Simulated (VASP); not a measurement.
# Ca4As (P-43m) in VASP: notebook

Runs on Ca4As. Level: PBE. Tasks: single point, relaxation of cell and atoms.

Everything below comes from runs of VASP 6.6.1. Logs are shortened: lines on timing, memory, paths and dates and some standing lists are left out, and cuts for length are marked.

## Step 1: The cell of the first run

It takes space group P-43m (No. 215, cubic). The conventional cell has a = 5.971 Å, b = 5.971 Å, c = 5.971 Å, α = 90.00°, β = 90.00°, γ = 90.00°. Within 3.4 Å of Ca (site symmetry 3m) lie 1 As at 2.59 Å. Within 3.4 Å of As (site symmetry -43m) lie 4 Ca at 2.59 Å.

## Step 2: Single point, PBE (atoms taken out)

Contents of INCAR:

```
SYSTEM = Ca4As
PREC = Accurate ; ENCUT = 520
EDIFF = 1E-7 ; ISMEAR = 0
SIGMA = 0.1 ; LREAL = .False.
LASPH = .True. ; NELM = 60
ALGO = Normal ; ISIF = 2
LWAVE = .False. ; LCHARG = .False.
GGA = PE ; NBANDS = 30
```

Contents of KPOINTS:

```
Automatic mesh
0
Gamma
  4 4 4
  0 0 0
```

Contents of POSCAR:

```
Ca4As
1.0
    5.9714866000      0.0000000000      0.0000000000
    0.0000000000      5.9714866000      0.0000000000
    0.0000000000      0.0000000000      5.9714866000
Ca As
4 1
Direct
    0.2500000000      0.2500000000      0.2500000000
    0.7500000000      0.7500000000      0.2500000000
    0.7500000000      0.2500000000      0.7500000000
    0.2500000000      0.7500000000      0.7500000000
    0.0000000000      0.0000000000      0.0000000000
```

Potentials or basis: VASP PAW PBE potentials, release 64 (Ca_sv, As).

Run with:

```bash
> cat potpaw_PBE.64/Ca_sv/POTCAR potpaw_PBE.64/As/POTCAR > POTCAR
> mpirun -np 1 vasp_std > vasp.out
```

OUTCAR:

```text
SYSTEM = Ca4As
   PREC = Accurate
   ENCUT = 520
   EDIFF = 1E-7
   ISMEAR = 0
   LREAL = .False.
   LASPH = .True.
   NELM = 60
   ISIF = 2
   GGA = PE

 ion  position               nearest neighbor table
   1  0.250  0.250  0.250-   5 2.59
   2  0.750  0.750  0.250-   5 2.59
   3  0.750  0.250  0.750-   5 2.59
   4  0.250  0.750  0.750-   5 2.59
   5  0.000  0.000  0.000-   1 2.59   2 2.59   3 2.59   4 2.59

  LATTYP: Found a simple cubic cell.
 ALAT       =     5.9714866000

  Lattice vectors:

 A1 = (   5.9714866000,   0.0000000000,   0.0000000000)
 A2 = (   0.0000000000,   5.9714866000,   0.0000000000)
 A3 = (   0.0000000000,   0.0000000000,   5.9714866000)

Analysis of symmetry for initial positions (statically):
=====================================================================
 Subroutine PRICEL returns:
 Original cell was already a primitive cell.

 Routine SETGRP: Setting up the symmetry group for a
 simple cubic supercell.

 Subroutine GETGRP returns: Found 24 space group operations
 (whereof 24 operations were pure point group operations)
 out of a pool of 48 trial point group operations.

The static configuration has the point symmetry T_d .

Analysis of symmetry for dynamics (positions and initial velocities):
=====================================================================
 Subroutine PRICEL returns:
 Original cell was already a primitive cell.

 Routine SETGRP: Setting up the symmetry group for a
 simple cubic supercell.

 Subroutine GETGRP returns: Found 24 space group operations
 (whereof 24 operations were pure point group operations)
 out of a pool of 48 trial point group operations.

The dynamic configuration has the point symmetry T_d .

 Subroutine INISYM returns: Found 24 space group operations
 (whereof 24 operations are pure point group operations),
 and found     1 'primitive' translations

----------------------------------------------------------------------------------------

                                     Primitive cell

  volume of cell :     212.9352

  direct lattice vectors                    reciprocal lattice vectors
     5.971486600  0.000000000  0.000000000     0.167462487  0.000000000  0.000000000
     0.000000000  5.971486600  0.000000000     0.000000000  0.167462487  0.000000000
     0.000000000  0.000000000  5.971486600     0.000000000  0.000000000  0.167462487

  length of vectors
     5.971486600  5.971486600  5.971486600     0.167462487  0.167462487  0.167462487

  position of ions in fractional coordinates (direct lattice)
     0.250000000  0.250000000  0.250000000
     0.750000000  0.750000000  0.250000000
     0.750000000  0.250000000  0.750000000
     0.250000000  0.750000000  0.750000000
     0.000000000  0.000000000  0.000000000

  ion indices of the primitive-cell ions
   primitive index   ion index
                 1           1
                 2           2
                 3           3
                 4           4
                 5           5

----------------------------------------------------------------------------------------

 KPOINTS: Automatic mesh

Automatic generation of k-mesh.
 Grid dimensions read from file:
 generate k-points for:    4    4    4

 Generating k-lattice:

  Cartesian coordinates                     Fractional coordinates (reciprocal lattice)
     0.041865622  0.000000000  0.000000000     0.250000000  0.000000000  0.000000000
     0.000000000  0.041865622  0.000000000     0.000000000  0.250000000  0.000000000
     0.000000000  0.000000000  0.041865622     0.000000000  0.000000000  0.250000000

  Length of vectors
     0.041865622  0.041865622  0.041865622

  Shift w.r.t. Gamma in fractional coordinates (k-lattice)
     0.000000000  0.000000000  0.000000000

 Subroutine IBZKPT returns following result:
 ===========================================

 Found     10 irreducible k-points:

 Following reciprocal coordinates:
            Coordinates               Weight
  0.000000  0.000000  0.000000      1.000000
  0.250000  0.000000  0.000000      6.000000
  0.500000  0.000000  0.000000      3.000000
  0.250000  0.250000  0.000000     12.000000
  0.500000  0.250000  0.000000     12.000000
  0.500000  0.500000  0.000000      3.000000
  0.250000  0.250000  0.250000      8.000000
  0.500000  0.250000  0.250000     12.000000
  0.500000  0.500000  0.250000      6.000000
  0.500000  0.500000  0.500000      1.000000
   k-points           NKPTS =     10   k-points in BZ     NKDIM =     10   number of bands    NBANDS=     30
   number of dos      NEDOS =    301   number of ions     NIONS =      5
   total plane-waves  NPLWV = 110592
   dimension x,y,z NGX =    48 NGY =   48 NGZ =   48
   dimension x,y,z NGXF=    96 NGYF=   96 NGZF=   96
   ions per type =               4   1
   NGX,Y,Z   is equivalent  to a cutoff of  13.36, 13.36, 13.36 a.u.
   NGXF,Y,Z  is equivalent  to a cutoff of  26.73, 26.73, 26.73 a.u.
 SYSTEM =  Ca4As
   PREC   = accura    normal or accurate (medium, high low for compatibility)
   ISTART =      0    job   : 0-new  1-cont  2-samecut
   ICHARG =      2    charge: 1-file 2-atom 10-const
   ISPIN  =      1    spin polarized calculation?
   LNONCOLLINEAR =      F non collinear calculations
   LSORBIT =      F    spin-orbit coupling
   LASPH  =      T    aspherical Exc in radial PAW
   ENCUT  =  520.0 eV  38.22 Ry    6.18 a.u.  11.10 11.10 11.10*2*pi/ulx,y,z
   NELM   =     60;   NELMIN=  2; NELMDL= -5     # of ELM steps
   EDIFF  = 0.1E-06   stopping-criterion for ELM
   LREAL  =      F    real-space projection
   EDIFFG = 0.1E-05   stopping-criterion for IOM
   NSW    =      0    number of steps for IOM
   IBRION =     -1    ionic relax: 0-MD 1-quasi-New 2-CG
   NFREE  =      0    steps in history (QN), initial steepest desc. (CG)
   ISIF   =      2    stress and relaxation
   ISYM   =      2    0-nonsym 1-usesym 2-fastsym
   POTIM  = 0.5000    time-step for ionic-motion
   TEBEG  =    0.0;   TEEND  =   0.0 temperature during run
   PSTRESS=    0.0 pullay stress
   NELECT =      45.0000    total number of electrons
   NUPDOWN=      -1.0000    fix difference up-down
   EMIN   =  10.00;   EMAX   =-10.00  energy-range for DOS
   EFERMI =   0.00;   METHOD = LEGACY
   ISMEAR =     0;   SIGMA  =   0.10  broadening in eV -4-tet -1-fermi 0-gaus
   EFERMI_NEDOS =   21; number of points for ismear=-14 and -15
   IALGO  =     38    algorithm
   IMIX   =      4    mixing-type and parameters
     AMIX     =   0.40;   BMIX     =  1.00
     AMIX_MAG =   1.60;   BMIX_MAG =  1.00
  volume/ion in A,a.u.               =      42.59       287.39
  Fermi-wavevector in a.u.,A,eV,Ry     =   0.975132  1.842731 12.937529  0.950882
  Thomas-Fermi vector in A             =   2.105647
   LORBIT       =      0    0 simple, 1 ext, 2 COOP (PROOUT), +10 PAW based schemes
   GGA     = PE    functional components
   LHFCALC =     F    Hartree Fock is set to
   AEXX    =    0.0000 exact exchange contribution
   IVDW    =     0    specifies the selected vdW correction
   LEPSILON=     F    determine dielectric tensor
   LRPA    =     F    only Hartree local field effects (RPA)
 non-spin polarized calculation
 Gauss-broadening in eV      SIGMA  =   0.10
  energy-cutoff  :      520.00
  volume of cell :      212.94
 maximum number of plane-waves:      5832
 NGX is ok and might be reduce to    48

 number of electron      44.9999995 magnetization

 Free energy of the ion-electron system (eV)
  ---------------------------------------------------
  ext. energy  EPLUGINS =         0.00000000
  ---------------------------------------------------
  free energy    TOTEN  =       -12.93358425 eV

  energy without entropy =      -12.89561556  energy(sigma->0) =      -12.91459990

 E-fermi :   1.7158     XC(G=0):  -7.4501

 val. band max:        1.7127524356   @ k =   0.2500   0.2500   0.2500
 cond. band min:       1.7740915206   @ k =   0.5000   0.2500   0.0000
 fundamental gap:      0.0613390850
 Fermi energy:         1.7157592248

 k-point     1 :       0.0000    0.0000    0.0000
  band No.  band energies     occupation
      1     -40.1976      2.00000
      2     -40.1905      2.00000
      3     -40.1905      2.00000
      4     -40.1905      2.00000
      5     -21.2592      2.00000
      6     -21.2592      2.00000
[... 22 lines left out ...]
     29       2.6465      0.00000
     30       4.7092      0.00000

 k-point     2 :       0.2500    0.0000    0.0000
  band No.  band energies     occupation
      1     -40.1966      2.00000
      2     -40.1915      2.00000
      3     -40.1905      2.00000
      4     -40.1905      2.00000
      5     -21.2541      2.00000
      6     -21.2524      2.00000
[... 22 lines left out ...]
     29       3.1542      0.00000
     30       4.3720      0.00000

 k-point     3 :       0.5000    0.0000    0.0000
  band No.  band energies     occupation
      1     -40.1946      2.00000
      2     -40.1935      2.00000
      3     -40.1905      2.00000
      4     -40.1905      2.00000
      5     -21.2421      2.00000
      6     -21.2414      2.00000
[... 22 lines left out ...]
     29       3.6217      0.00000
     30       3.7423      0.00000

 k-point     4 :       0.2500    0.2500    0.0000
  band No.  band energies     occupation
      1     -40.1958      2.00000
      2     -40.1914      2.00000
      3     -40.1912      2.00000
      4     -40.1906      2.00000
      5     -21.2502      2.00000
      6     -21.2493      2.00000
[... 154 lines left out ...]
     29       3.6951      0.00000
     30       3.8097      0.00000

 k-point     9 :       0.5000    0.5000    0.2500
  band No.  band energies     occupation
      1     -40.1931      2.00000
      2     -40.1920      2.00000
      3     -40.1920      2.00000
      4     -40.1920      2.00000
      5     -21.2548      2.00000
      6     -21.2548      2.00000
[... 22 lines left out ...]
     29       3.8294      0.00000
     30       3.8500      0.00000

 k-point    10 :       0.5000    0.5000    0.5000
  band No.  band energies     occupation
      1     -40.1931      2.00000
      2     -40.1920      2.00000
      3     -40.1920      2.00000
      4     -40.1920      2.00000
      5     -21.2611      2.00000
      6     -21.2611      2.00000
[... 22 lines left out ...]
     29       3.6955      0.00000
     30       3.9804      0.00000

------------------------ aborting loop because EDIFF is reached ----------------------------------------

  FORCE on cell =-STRESS in cart. coord.  units (eV):
  Direction    XX          YY          ZZ          XY          YZ          ZX
  --------------------------------------------------------------------------------------
  -------------------------------------------------------------------------------------
  Total        3.1921543      3.1921543      3.1921543      0.0000000      0.0000000     -0.0000000
  in kB       24.0185658     24.0185658     24.0185658      0.0000000      0.0000000     -0.0000000
  external PRESSURE =      24.0185658 kB  Pullay stress =       0.0000000 kB

 VOLUME and BASIS-vectors are now :
 -----------------------------------------------------------------------------
  energy-cutoff  :      520.00
  volume of cell :      212.94
      direct lattice vectors                 reciprocal lattice vectors
     5.971486600  0.000000000  0.000000000     0.167462487  0.000000000  0.000000000
     0.000000000  5.971486600  0.000000000     0.000000000  0.167462487  0.000000000
     0.000000000  0.000000000  5.971486600     0.000000000  0.000000000  0.167462487

 POSITION                                       TOTAL-FORCE (eV/Angst)
 -----------------------------------------------------------------------------------
      1.49287      1.49287      1.49287         0.836357      0.836357      0.836357
      4.47861      4.47861      1.49287        -0.836357     -0.836357      0.836357
      4.47861      1.49287      4.47861        -0.836357      0.836357     -0.836357
      1.49287      4.47861      4.47861         0.836357     -0.836357     -0.836357
      0.00000      0.00000      0.00000         0.000000     -0.000000     -0.000000
 -----------------------------------------------------------------------------------
    total drift:                                0.000000     -0.000000      0.000000

  FREE ENERGIE OF THE ION-ELECTRON SYSTEM (eV)
  ---------------------------------------------------
  free  energy   TOTEN  =       -12.9335842470 eV

  energy  without entropy=      -12.8956155612  energy(sigma->0) =      -12.91459990
```

Run time: 2.4 min. Hardware: 1 thread of Intel Xeon 8259CL, shared host; peak memory 0.31 GiB.

What came out:

```
Free energy            : -12.9336 eV
Pressure               : 2.4 GPa
Band gap on the k mesh : zero (an odd number of electrons rules out a gap without spin polarisation)
```

Caveat: the cell differs from its parent crystal (atoms taken out).

## Step 3: Single point, PBE (atoms taken out)

Contents of INCAR:

```
ALGO = Normal
EDIFF = 1E-6
ENCUT = 520
GGA = PE
ISIF = 2
ISMEAR = 0
LASPH = True
LCHARG = False
LREAL = False
LWAVE = False
NBANDS = 30
NELM = 80
PREC = Accurate
SIGMA = 0.1
```

Contents of KPOINTS:

```
k-points
0
Gamma
  4 4 4
```

Contents of POSCAR:

```
Ca4As
1.0
    5.9583931359      0.0000000000      0.0000000000
    0.0000000000      5.9583931359      0.0000000000
    0.0000000000      0.0000000000      5.9583931359
Ca As
4 1
Direct
    0.2683886797      0.2683886797      0.2683886797
    0.7316113203      0.7316113203      0.2683886797
    0.7316113203      0.2683886797      0.7316113203
    0.2683886797      0.7316113203      0.7316113203
    0.0000000000      0.0000000000      0.0000000000
```

Potentials or basis: VASP PAW PBE potentials, release 64 (Ca_sv, As).

Run with:

```bash
> cat potpaw_PBE.64/Ca_sv/POTCAR potpaw_PBE.64/As/POTCAR > POTCAR
> mpirun -np 1 vasp_std > vasp.out
```

It took 1.9 min on 1 thread of Intel Xeon 8259CL, shared host; peak memory 0.31 GiB.

The run converged. Its results:

```
Free energy            : -13.4686 eV
Pressure               : 0.1 GPa
Largest force          : 0.051 eV/Å
Band gap on the k mesh : zero (an odd number of electrons rules out a gap without spin polarisation)
```

Forces in eV/Å, atoms in the order of the input:
```
Ca   0.029  0.029  0.029
Ca  -0.029 -0.029  0.029
Ca  -0.029  0.029 -0.029
Ca   0.029 -0.029 -0.029
As   0.000  0.000  0.000
```

Levels at points of the mesh, in eV from the Fermi level:
```tsv
k point	band 20	band 21	band 22	band 23	band 24	band 25
(0.00, 0.00, 0.00)	-2.03	-2.03	0.62	0.66	0.66	0.87
(0.50, 0.00, 0.00)	-1.83	-1.32	-0.61	0.66	0.69	0.80
(0.50, 0.50, 0.00)	-1.87	-1.50	-0.11	-0.11	0.14	0.91
(0.50, 0.50, 0.50)	-2.30	-0.73	-0.60	-0.60	-0.60	1.19
```

Caveat: the cell differs from its parent crystal (atoms taken out).

## Step 4: Single point, PBE (atoms taken out)

Contents of INCAR:

```
ALGO = Fast
EDIFF = 1E-6
ENCUT = 520
GGA = PE
ISIF = 2
ISMEAR = 0
LASPH = True
LCHARG = True
LELF = True
LREAL = False
LVHAR = True
LWAVE = False
NBANDS = 30
NELM = 100
PREC = Accurate
SIGMA = 0.1
```

Contents of KPOINTS:

```
k-points
0
Gamma
  6 6 6
```

POSCAR is that of step 3.

Potentials or basis: VASP PAW PBE potentials, release 64 (Ca_sv, As).

Run with:

```bash
> cat potpaw_PBE.64/Ca_sv/POTCAR potpaw_PBE.64/As/POTCAR > POTCAR
> mpirun -np 1 vasp_std > vasp.out
```

OUTCAR:

```text
EDIFF = 1E-6
   ENCUT = 520
   GGA = PE
   ISIF = 2
   ISMEAR = 0
   LASPH = True
   LREAL = False
   NELM = 100
   PREC = Accurate

 ion  position               nearest neighbor table
   1  0.268  0.268  0.268-   5 2.77
   2  0.732  0.732  0.268-   5 2.77
   3  0.732  0.268  0.732-   5 2.77
   4  0.268  0.732  0.732-   5 2.77
   5  0.000  0.000  0.000-   1 2.77   2 2.77   3 2.77   4 2.77

  LATTYP: Found a simple cubic cell.
 ALAT       =     5.9583931359

  Lattice vectors:

 A1 = (   5.9583931359,   0.0000000000,   0.0000000000)
 A2 = (   0.0000000000,   5.9583931359,   0.0000000000)
 A3 = (   0.0000000000,   0.0000000000,   5.9583931359)

Analysis of symmetry for initial positions (statically):
=====================================================================
 Subroutine PRICEL returns:
 Original cell was already a primitive cell.

 Routine SETGRP: Setting up the symmetry group for a
 simple cubic supercell.

 Subroutine GETGRP returns: Found 24 space group operations
[... 166 lines left out ...]
  energy without entropy =      -13.48401282  energy(sigma->0) =      -13.49314805

 E-fermi :   1.7554     XC(G=0):  -7.5097

 val. band max:        1.7397739468   @ k =   0.5000   0.3333   0.3333
 cond. band min:       1.7703350763   @ k =   0.5000   0.1667   0.1667
 fundamental gap:      0.0305611295
 Fermi energy:         1.7553814845

 k-point     1 :       0.0000    0.0000    0.0000
  band No.  band energies     occupation
      1     -40.2721      2.00000
      2     -40.2637      2.00000
      3     -40.2637      2.00000
      4     -40.2637      2.00000
      5     -21.3319      2.00000
      6     -21.3319      2.00000
[... 649 lines left out ...]
     29       3.7972      0.00000
     30       4.0025      0.00000

------------------------ aborting loop because EDIFF is reached ----------------------------------------

  FORCE on cell =-STRESS in cart. coord.  units (eV):
  Direction    XX          YY          ZZ          XY          YZ          ZX
  --------------------------------------------------------------------------------------
  -------------------------------------------------------------------------------------
  Total        0.0695651      0.0695651      0.0695651     -0.0000000     -0.0000000     -0.0000000
  in kB        0.5268835      0.5268835      0.5268835     -0.0000000     -0.0000000     -0.0000000
  external PRESSURE =       0.5268835 kB  Pullay stress =       0.0000000 kB

 VOLUME and BASIS-vectors are now :
 -----------------------------------------------------------------------------
  energy-cutoff  :      520.00
  volume of cell :      211.54
      direct lattice vectors                 reciprocal lattice vectors
     5.958393136  0.000000000  0.000000000     0.167830483  0.000000000  0.000000000
     0.000000000  5.958393136  0.000000000     0.000000000  0.167830483  0.000000000
     0.000000000  0.000000000  5.958393136     0.000000000  0.000000000  0.167830483

 POSITION                                       TOTAL-FORCE (eV/Angst)
 -----------------------------------------------------------------------------------
      1.59917      1.59917      1.59917         0.004503      0.004503      0.004503
      4.35923      4.35923      1.59917        -0.004503     -0.004503      0.004503
      4.35923      1.59917      4.35923        -0.004503      0.004503     -0.004503
      1.59917      4.35923      4.35923         0.004503     -0.004503     -0.004503
      0.00000      0.00000      0.00000         0.000000      0.000000     -0.000000
 -----------------------------------------------------------------------------------
    total drift:                               -0.000000     -0.000000      0.000000

  FREE ENERGIE OF THE ION-ELECTRON SYSTEM (eV)
  ---------------------------------------------------
  free  energy   TOTEN  =       -13.5022832815 eV

  energy  without entropy=      -13.4840128166  energy(sigma->0) =      -13.49314805
```

stdout:

```text
POSCAR found type information on POSCAR CaAs
 POSCAR found :  2 types and       5 ions
 scaLAPACK will be used
 LDA part: xc-table for (Slater+PW92), standard interpolation
 POSCAR, INCAR and KPOINTS ok, starting setup
 FFT: planning ... GRIDC
 FFT: planning ... GRID_SOFT
 FFT: planning ... GRID
 WAVECAR not read
 entering main loop
WARNING in EDDRMM: call to ZHEGV failed, returncode =   6  3     15
WARNING in EDDRMM: call to ZHEGV failed, returncode =   6  3     22
```

Wall time 6.4 min (1 thread of Intel Xeon 8259CL, shared host); peak memory 0.36 GiB.

What came out:

```yaml
Free_energy: -13.5023 eV
Pressure: 0.1 GPa
Largest_force: 0.008 eV/Å
Band_gap_on_the_k_mesh: zero (an odd number of electrons rules out a gap without spin polarisation)
```

Forces on the atoms (eV/Å):
```
Ca   0.005  0.005  0.005
Ca  -0.005 -0.005  0.005
Ca  -0.005  0.005 -0.005
Ca   0.005 -0.005 -0.005
As   0.000  0.000  0.000
```

Levels at points of the mesh, in eV from the Fermi level:
```csv
k point,band 20,band 21,band 22,band 23,band 24,band 25
"(0.00, 0.00, 0.00)",-2.06,-2.06,0.56,0.60,0.60,0.83
"(0.50, 0.00, 0.00)",-1.85,-1.37,-0.65,0.61,0.63,0.75
"(0.50, 0.50, 0.00)",-1.91,-1.55,-0.16,-0.16,0.09,0.85
"(0.50, 0.50, 0.50)",-2.33,-0.81,-0.65,-0.65,-0.65,1.14
```

Caveat: the cell differs from its parent crystal (atoms taken out).

(Continued in part 2 of 2.)

The gap in the log of VASP goes by the Fermi energy; the results here count the filled bands.